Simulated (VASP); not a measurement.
Input of a VASP 6.6.1 run:

File INCAR:

```
SYSTEM = AlB2As3
PREC = Accurate
ENCUT = 520
EDIFF = 1E-7
ISMEAR = 0
SIGMA = 0.1
LREAL = .FALSE.
LASPH = .TRUE.
NELM = 100
ALGO = Normal
ISIF = 2
LWAVE = .FALSE.
LCHARG = .FALSE.
GGA = PE
NBANDS = 21
```

The input KPOINTS:

```
regular mesh
0
G
  6 6 2
  0 0 0
```

File POSCAR:

```
AlB2As3
1.0
    3.3278216486      0.0000000000      0.0000000000
   -1.6639108243      2.8819780869      0.0000000000
    0.0000000000      0.0000000000      9.2618697584
Al B As
1 2 3
Direct
    0.0000000000      0.0000000000      0.0000000000
    0.3333333333      0.6666666667      0.6670062874
    0.6666666667      0.3333333333      0.3329937126
    0.3333333333      0.6666666667      0.2279396135
    0.6666666667      0.3333333333      0.7720603865
    0.0000000000      0.0000000000      0.5000000000
```

Potentials or basis: VASP PAW PBE potentials, release 64 (Al, B, As).

The run is started by

```sh
$ cat potpaw_PBE.64/Al/POTCAR potpaw_PBE.64/B/POTCAR potpaw_PBE.64/As/POTCAR > POTCAR
$ mpirun -np 1 vasp_std > vasp.out
```

(1) Estimate the pressure.

(2) What does it give for the band gap on the k mesh?

(3) Estimate the largest force.

Answers

(1) 0.2 GPa.

(2) zero (bands 12 and 13 overlap by 2.75 eV).

(3) 0.066 eV/Å.

Caveat: the k points lie up to 0.36 Å⁻¹ apart, too coarse for converged energies and pressures of a metal.

Time and hardware: the PBE single point behind this (6 atoms in its input) needed 72 s on one MPI rank of AMD EPYC 7571. The host was shared, so the time is rough.
